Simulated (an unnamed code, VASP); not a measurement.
## Si2Te4S: VASP beside the unnamed code

```xyz
7
Lattice="5.5429 0.0000 0.0000 -2.7715 4.8003 0.0000 0.0000 0.0000 7.1460" Properties=species:S:1:pos:R:3 pbc="T T T"
Si    0.0000    0.0000    2.1673
Si    0.0000    0.0000    4.9787
Te    0.0000    3.2002    2.1260
Te    0.0000    3.2002    5.0201
Te    2.7715    1.6001    5.0201
Te    2.7715    1.6001    2.1260
S     0.0000    0.0000    0.0000
```

Alike in both runs: functional PBE; k mesh 3 × 3 × 3; occupations gaussian, width 0.2 eV; no spin polarisation.

The unnamed code relaxed the structure, and its values are those at the end. VASP's run is a single point on that final structure, the one shown.

|  | VASP | unnamed code |
| --- | --- | --- |
| version | VASP 6.6.1 | unnamed code |
| potentials or method | VASP PAW PBE potentials, release 64 (Si, Te, S) | scalar-relativistic, plane waves, PAW |
| plane-wave cutoff (eV) | 500 | 420 |
| valence electrons in the cell | 38 | 78 |

|  | VASP | unnamed code | unnamed code less VASP |
| --- | --- | --- | --- |
| gap on the k mesh at the Fermi level (eV) | none | none | - |
| pressure (GPa) | 0.1 | 0.1 | +0.05 |
| rms of the force components (eV/Å) | 0.004 | 0.014 | +0.0100 |

A gap of «none» marks a metal or a gap that the smearing closes. With one functional, cell and mesh, what is left measures potentials, basis and numerics. VASP's potentials hold 38 valence electrons a cell and the unnamed code's 78, so a difference there can come from the potentials and not from the codes.

The k mesh is coarse, so the values compare programs but aren't converged. Neither program's run includes spin-orbit coupling.

Cost of the runs:

|  | VASP | unnamed code |
| --- | --- | --- |
| wall time | not given | 50 s |
| run on | 1 core | 1 thread |
| processor | AMD EPYC 7R43 (Zen 3) | Intel Xeon 6975P-C (Granite Rapids) |
| launch command | `mpirun -np 1 vasp_std > vasp.out` | `dft run input.yaml --threads 1 --pin off --max-ram 2560MiB --backend cpu --events-out ev --progress --plain --runs-dir out` |

Each time is that of a single run on a shared host, so it is rough. The unnamed code's time covers its whole relaxation, of 13 steps. The unnamed code was a development build.
